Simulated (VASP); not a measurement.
# KCl (Pm-3m) in VASP: a series of runs

KCl is run at these levels: AM05; tasks: single point.

All numbers are computed with VASP 6.6.1; they aren't measurements. Logs are shortened: lines on timing, memory, paths and dates and some standing lists are left out, and cuts for length are marked.

## 1. The cell of the first run

It takes space group Pm-3m (No. 221, cubic). The conventional cell has a = 3.839 Å, b = 3.839 Å, c = 3.839 Å, α = 90.00°, β = 90.00°, γ = 90.00°. K (site symmetry m-3m) has 8 Cl at 3.32 Å and 6 K at 3.84 Å within 4.4 Å. Within 4.4 Å of Cl (site symmetry m-3m) lie 8 K at 3.32 Å and 6 Cl at 3.84 Å.

## 2. Single point, AM05

POSCAR

```
KCl
1.0
    3.8391960000      0.0000000000      0.0000000000
    0.0000000000      3.8391960000      0.0000000000
    0.0000000000      0.0000000000      3.8391960000
K Cl
1 1
Direct
    0.0000000000      0.0000000000      0.0000000000
    0.5000000000      0.5000000000      0.5000000000
```

INCAR.step1

```
GGA      = AM             # functional
ISMEAR   = 0              # smearing method
SIGMA    = 0.03           # smearing width, eV
LWAVE    = False          # write WAVECAR
LCHARG   = True           # write CHGCAR
NBANDS   = 24             # bands
PREC     = Accurate       # precision mode
LASPH    = True           # aspherical terms in the spheres
LREAL    = False          # projectors in reciprocal space
ALGO     = Normal         # electronic algorithm
EDIFF    = 1E-6           # SCF threshold, eV
NELM     = 120            # most SCF steps
GGA_COMPAT= False        
ENCUT    = 300            # plane-wave cutoff, eV
EFERMI   = MIDGAP
```

KPOINTS.step1

```
k-points
0
Gamma
  6 6 6
```

INCAR.step2

```
GGA      = AM             # functional
ISMEAR   = -5             # smearing method
LWAVE    = False          # write WAVECAR
LCHARG   = False          # write CHGCAR
NBANDS   = 24             # bands
PREC     = Accurate       # precision mode
LASPH    = True           # aspherical terms in the spheres
LREAL    = False          # projectors in reciprocal space
ALGO     = Normal         # electronic algorithm
EDIFF    = 1E-6           # SCF threshold, eV
NELM     = 120            # most SCF steps
GGA_COMPAT= False        
ENCUT    = 300            # plane-wave cutoff, eV
EFERMI   = MIDGAP       
NEDOS    = 2001           # points of the DOS
LORBIT   = 11             # projections on sites
EMIN     = -15.3984     
EMAX     = 9.6016       
ICHARG   = 11             # starting density
```

KPOINTS.step2

```
Automatic mesh
0
Gamma
  10 10 10
  0 0 0
```

Potentials or basis: VASP PAW PBE potentials, release 64 (K_sv, Cl).

The run is started by

```
$ cat potpaw_PBE.64/K_sv/POTCAR potpaw_PBE.64/Cl/POTCAR > POTCAR
$ cp INCAR.step1 INCAR
$ cp KPOINTS.step1 KPOINTS
$ mpirun -np 1 vasp_std > vasp.out
$ cp INCAR.step2 INCAR
$ cp KPOINTS.step2 KPOINTS
$ mpirun -np 1 vasp_std > vasp.out
```

OUTCAR:

```text
GGA = AM
   ISMEAR = -5
   PREC = Accurate
   LASPH = True
   LREAL = False
   EDIFF = 1E-6
   NELM = 120
   ENCUT = 300
   EFERMI = MIDGAP
   LORBIT = 11
   EMIN = -15.3984
   ICHARG = 11

 Found     56 irreducible k-points:

 Following reciprocal coordinates:
            Coordinates               Weight
  0.000000  0.000000  0.000000      1.000000
  0.100000  0.000000  0.000000      6.000000
  0.200000  0.000000  0.000000      6.000000
  0.300000  0.000000  0.000000      6.000000
  0.400000  0.000000  0.000000      6.000000
  0.500000  0.000000  0.000000      3.000000
   k-points           NKPTS =     56   k-points in BZ     NKDIM =     56   number of bands    NBANDS=     24
   number of dos      NEDOS =   2001   number of ions     NIONS =      2
   total plane-waves  NPLWV =  13824
   dimension x,y,z NGX =    24 NGY =   24 NGZ =   24
   dimension x,y,z NGXF=    48 NGYF=   48 NGZF=   48
   ions per type =               1   1
   NGX,Y,Z   is equivalent  to a cutoff of  10.39, 10.39, 10.39 a.u.
   NGXF,Y,Z  is equivalent  to a cutoff of  20.79, 20.79, 20.79 a.u.
 SYSTEM =  unknown system
   PREC   = accura    normal or accurate (medium, high low for compatibility)
   ISTART =      0    job   : 0-new  1-cont  2-samecut
   ICHARG =     11    charge: 1-file 2-atom 10-const
   ISPIN  =      1    spin polarized calculation?
   LNONCOLLINEAR =      F non collinear calculations
   LSORBIT =      F    spin-orbit coupling
   LASPH  =      T    aspherical Exc in radial PAW
   ENCUT  =  300.0 eV  22.05 Ry    4.70 a.u.   5.42  5.42  5.42*2*pi/ulx,y,z
   NELM   =    120;   NELMIN=  2; NELMDL=  0     # of ELM steps
   EDIFF  = 0.1E-05   stopping-criterion for ELM
   LREAL  =      F    real-space projection
   EDIFFG = 0.1E-04   stopping-criterion for IOM
   NSW    =      0    number of steps for IOM
   IBRION =     -1    ionic relax: 0-MD 1-quasi-New 2-CG
   NFREE  =      0    steps in history (QN), initial steepest desc. (CG)
   ISIF   =      2    stress and relaxation
   ISYM   =      2    0-nonsym 1-usesym 2-fastsym
   POTIM  = 0.5000    time-step for ionic-motion
   TEBEG  =    0.0;   TEEND  =   0.0 temperature during run

   SCALEE = 1.0000    scale energy and forces
   PSTRESS=    0.0 pullay stress
   NELECT =      16.0000    total number of electrons
   NUPDOWN=      -1.0000    fix difference up-down
   EMIN   = -15.40;   EMAX   =  9.60  energy-range for DOS
   EFERMI =   0.00;   METHOD = MIDGAP
   ISMEAR =    -5;   SIGMA  =   0.20  broadening in eV -4-tet -1-fermi 0-gaus
   EFERMI_NEDOS =   21; number of points for ismear=-14 and -15
   IALGO  =     38    algorithm
   IMIX   =      4    mixing-type and parameters
     AMIX     =   0.40;   BMIX     =  1.00
     AMIX_MAG =   1.60;   BMIX_MAG =  1.00
  volume/ion in A,a.u.               =      28.29       190.94
  Fermi-wavevector in a.u.,A,eV,Ry     =   1.074504  2.030517 15.708715  1.154558
  Thomas-Fermi vector in A             =   2.210334
   LORBIT       =     11    0 simple, 1 ext, 2 COOP (PROOUT), +10 PAW based schemes
   GGA     = AM    functional components
   LHFCALC =     F    Hartree Fock is set to
   AEXX    =    0.0000 exact exchange contribution
   IVDW    =     0    specifies the selected vdW correction
   LEPSILON=     F    determine dielectric tensor
   LRPA    =     F    only Hartree local field effects (RPA)

   CSHIFT  =0.1000    complex shift for real part using Kramers Kronig

   OMEGAMAX=  -1.0    maximum frequency
 non-spin polarized calculation
 Fermi weights with tetrahedron method with Bloechl corrections
  energy-cutoff  :      300.00
  volume of cell :       56.59
 maximum number of plane-waves:       691
 NGX is ok and might be reduce to    24

 number of electron      16.0000003 magnetization

 Free energy of the ion-electron system (eV)
  ---------------------------------------------------
  ext. energy  EPLUGINS =         0.00000000
  ---------------------------------------------------
  free energy    TOTEN  =        -6.55846627 eV

  energy without entropy =       -6.55846627  energy(sigma->0) =       -6.55846627

 E-fermi :   1.6017     XC(G=0):  -8.0538

 val. band max:       -0.7997752557   @ k =   0.5000   0.5000   0.0000
 cond. band min:       4.0031849346   @ k =   0.0000   0.0000   0.0000
 fundamental gap:      4.8029601902
 Fermi energy:         1.6017048394

 k-point     1 :       0.0000    0.0000    0.0000
  band No.  band energies     occupation
      1     -28.7196      2.00000
      2     -13.3120      2.00000
      3     -12.2091      2.00000
      4     -12.2091      2.00000
      5     -12.2091      2.00000
      6      -1.0048      2.00000
[... 12 lines left out ...]
     19      15.1581      0.00000
     20      16.5511      0.00000

 k-point     2 :       0.1000    0.0000    0.0000
  band No.  band energies     occupation
      1     -28.7178      2.00000
      2     -13.3294      2.00000
      3     -12.2059      2.00000
      4     -12.2059      2.00000
      5     -12.1950      2.00000
      6      -1.1983      2.00000
[... 12 lines left out ...]
     19      14.8513      0.00000
     20      16.3823      0.00000

 k-point     3 :       0.2000    0.0000    0.0000
  band No.  band energies     occupation
      1     -28.7130      2.00000
      2     -13.3752      2.00000
      3     -12.1985      2.00000
      4     -12.1985      2.00000
      5     -12.1571      2.00000
      6      -1.6433      2.00000
[... 12 lines left out ...]
     19      14.4114      0.00000
     20      15.9336      0.00000

 k-point     4 :       0.3000    0.0000    0.0000
  band No.  band energies     occupation
      1     -28.7070      2.00000
      2     -13.4321      2.00000
      3     -12.1890      2.00000
      4     -12.1890      2.00000
      5     -12.1073      2.00000
      6      -2.1105      2.00000
[... 12 lines left out ...]
     19      14.8104      0.00000
     20      15.4067      0.00000

 k-point     5 :       0.4000    0.0000    0.0000
  band No.  band energies     occupation
      1     -28.7021      2.00000
      2     -13.4782      2.00000
      3     -12.1815      2.00000
      4     -12.1815      2.00000
      5     -12.0652      2.00000
      6      -2.4448      2.00000
[... 12 lines left out ...]
     19      14.9859      0.00000
     20      15.7762      0.00000

 k-point     6 :       0.5000    0.0000    0.0000
  band No.  band energies     occupation
      1     -28.7003      2.00000
      2     -13.4958      2.00000
      3     -12.1786      2.00000
      4     -12.1786      2.00000
      5     -12.0486      2.00000
      6      -2.5647      2.00000
[... 12 lines left out ...]
     19      14.8251      0.00000
     20      16.4565      0.00000

 [... further k-points ...]

 [bands above 20 left out]

------------------------ aborting loop because EDIFF is reached ----------------------------------------

  FORCE on cell =-STRESS in cart. coord.  units (eV):
  Direction    XX          YY          ZZ          XY          YZ          ZX
  --------------------------------------------------------------------------------------
  -------------------------------------------------------------------------------------
  Total       -0.2715801     -0.2715801     -0.2715801     -0.0000000      0.0000000      0.0000000
  in kB       -7.6893164     -7.6893164     -7.6893164     -0.0000000      0.0000000      0.0000000
  external PRESSURE =      -7.6893164 kB  Pullay stress =       0.0000000 kB

 VOLUME and BASIS-vectors are now :
 -----------------------------------------------------------------------------
  energy-cutoff  :      300.00
  volume of cell :       56.59
      direct lattice vectors                 reciprocal lattice vectors
     3.839196000  0.000000000  0.000000000     0.260471203  0.000000000  0.000000000
     0.000000000  3.839196000  0.000000000     0.000000000  0.260471203  0.000000000
     0.000000000  0.000000000  3.839196000     0.000000000  0.000000000  0.260471203

 POSITION                                       TOTAL-FORCE (eV/Angst)
 -----------------------------------------------------------------------------------
      0.00000      0.00000      0.00000         0.000000      0.000000      0.000000
      1.91960      1.91960      1.91960         0.000000      0.000000      0.000000
 -----------------------------------------------------------------------------------
    total drift:                               -0.000000      0.000000     -0.000000

  FREE ENERGIE OF THE ION-ELECTRON SYSTEM (eV)
  ---------------------------------------------------
  free  energy   TOTEN  =        -6.5584662725 eV

  energy  without entropy=       -6.5584662725  energy(sigma->0) =       -6.55846627

 total charge

# of ion       s       p       d       tot
------------------------------------------
    1        1.954   5.558   0.022   7.533
    2        1.576   3.545   0.000   5.122
--------------------------------------------------
tot          3.530   9.103   0.022  12.655
```

Run time: 18 s. Hardware: 1 thread of AMD EPYC 9R45 (Zen 5), shared host; peak memory 0.12 GiB.

Results:

- Band gap on the k mesh: 4.80 eV (least direct gap 5.01 eV)
- Valence electrons inside the program's atomic spheres: K 7.53; Cl 5.12

Caveat: the cutoff is under 1.25 times the usual one of these potentials, so pressure, stress and relaxed cells hold a basis-set (Pulay) error; the PAW data sets were made with another functional, which shifts forces and pressure a little.

## 3. Single point, AM05

POSCAR is that of step 2.

Changes to INCAR.step1 since step 2:

```diff
@@ -13,3 +13,3 @@
 GGA_COMPAT= False        
-ENCUT    = 300            # plane-wave cutoff, eV
+ENCUT    = 520            # plane-wave cutoff, eV
 EFERMI   = MIDGAP
```

KPOINTS.step1 is that of step 2.

Changes to INCAR.step2 since step 2:

```diff
@@ -12,8 +12,8 @@
 GGA_COMPAT= False        
-ENCUT    = 300            # plane-wave cutoff, eV
+ENCUT    = 520            # plane-wave cutoff, eV
 EFERMI   = MIDGAP       
-NEDOS    = 2001           # points of the DOS
+NEDOS    = 4001           # points of the DOS
 LORBIT   = 11             # projections on sites
-EMIN     = -15.3984     
-EMAX     = 9.6016       
+EMIN     = -15.3983     
+EMAX     = 9.6017       
 ICHARG   = 11             # starting density
```

KPOINTS.step2

```
Automatic mesh
0
Gamma
  21 21 21
  0 0 0
```

Potentials or basis: VASP PAW PBE potentials, release 64 (K_sv, Cl).

The run is started by

```
$ cat potpaw_PBE.64/K_sv/POTCAR potpaw_PBE.64/Cl/POTCAR > POTCAR
$ cp INCAR.step1 INCAR
$ cp KPOINTS.step1 KPOINTS
$ mpirun -np 1 vasp_std > vasp.out
$ cp INCAR.step2 INCAR
$ cp KPOINTS.step2 KPOINTS
$ mpirun -np 1 vasp_std > vasp.out
```

Run time: 96 s. Hardware: 1 thread of AMD EPYC 9R45 (Zen 5), shared host; peak memory 0.36 GiB.

Results (log left out):

* Band gap on the k mesh: 4.81 eV (least direct gap 5.01 eV)
* Valence electrons inside the program's atomic spheres: K 7.55; Cl 5.12

Levels at points of the mesh, in eV from the valence-band top:
```tsv
k point	band 6	band 7	band 8	band 9	band 10	band 11
(0.00, 0.00, 0.00)	-0.20	-0.20	-0.20	4.81	6.56	6.56
```

Caveat: the PAW data sets were made with another functional, which shifts forces and pressure a little; an odd mesh through Γ misses points on the zone boundary, where band edges can lie.
